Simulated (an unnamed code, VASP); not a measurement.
## One calculation of Sb, two programs

INCAR

```
PREC = Accurate
ENCUT = 500
EDIFF = 1E-7
ISMEAR = 0
SIGMA = 0.1
LREAL = False
LASPH = True
NELM = 120
ALGO = Normal
ISIF = 3
LWAVE = False
LCHARG = False
GGA = PE
IBRION = 2
NSW = 80
EDIFFG = -0.05
GGA_COMPAT = False
NELMIN = 4
```

File KPOINTS:

```
Automatic mesh
0
Gamma
  8 8 8
```

File POSCAR:

```
Sb
1.0
    0.0000000000      2.2177795530      2.2177795530
    2.2177795530      0.0000000000      2.2177795530
    2.2177795530      2.2177795530      0.0000000000
Sb
1
Direct
    0.0000000000      0.0000000000      0.0000000000
```

Input for the unnamed code:

```yaml
crystal:
  lattice:
    - [0.0, 2.217779553, 2.217779553]
    - [2.217779553, 0.0, 2.217779553]
    - [2.217779553, 2.217779553, 0.0]
  atoms:
    - { symbol: Sb, position: [0.0, 0.0, 0.0] }
basis:
  ecutwfc: 420
kpoints:
  mp_grid: { grid: [8, 8, 8] }
hamiltonian:
  xc: pbe
scf:
  occupations: { method: gaussian, width: 0.1 }
output:
  forces: true
  stress: true
  eigenvalues: true
relax:
  adjacent_minimum: "off"
  f_tol: 0.05
  max_steps: 60
  cell: { stress_tol: 0.5 }
```

Alike in both runs: task relaxation of cell and atoms; functional PBE; k mesh 8 × 8 × 8; occupations gaussian, width 0.1 eV; no spin polarisation.

|  | VASP | unnamed code |
| --- | --- | --- |
| version | VASP 6.6.1 | unnamed code |
| potentials or method | VASP PAW PBE potentials, release 64 (Sb), cutoff 500 eV | scalar-relativistic, plane waves, PAW |
| valence electrons in the cell | 5 | 15 |

```csv
,VASP,unnamed code,unnamed code less VASP
"gap on the k mesh at the Fermi level, each at its own relaxed structure (eV)",none,none,-
relaxed volume (Å³/atom),27.72,27.58,-0.137
relaxed cell length with the largest relative difference (Å),3.397,3.391,-0.0056
```

A gap of «none» marks a metal or a gap that the smearing closes. VASP's potentials hold 5 valence electrons a cell and the unnamed code's 15, so a difference there can come from the potentials and not from the codes.

Neither program's run includes spin-orbit coupling. Noted on VASP's run: the volume moved by over 15 %.

Time and hardware:

- unnamed code: 3.3 s of wall time on 1 thread of an Arm Neoverse V2, started by `dft run input.yaml --threads 1 --pin off --max-ram 2560MiB --backend cpu --events-out ev --progress --plain --runs-dir out`.

Each run was timed once on a host shared with other jobs, which can slow it. The unnamed code's time covers its whole relaxation, of 5 steps. The unnamed code was a development build.
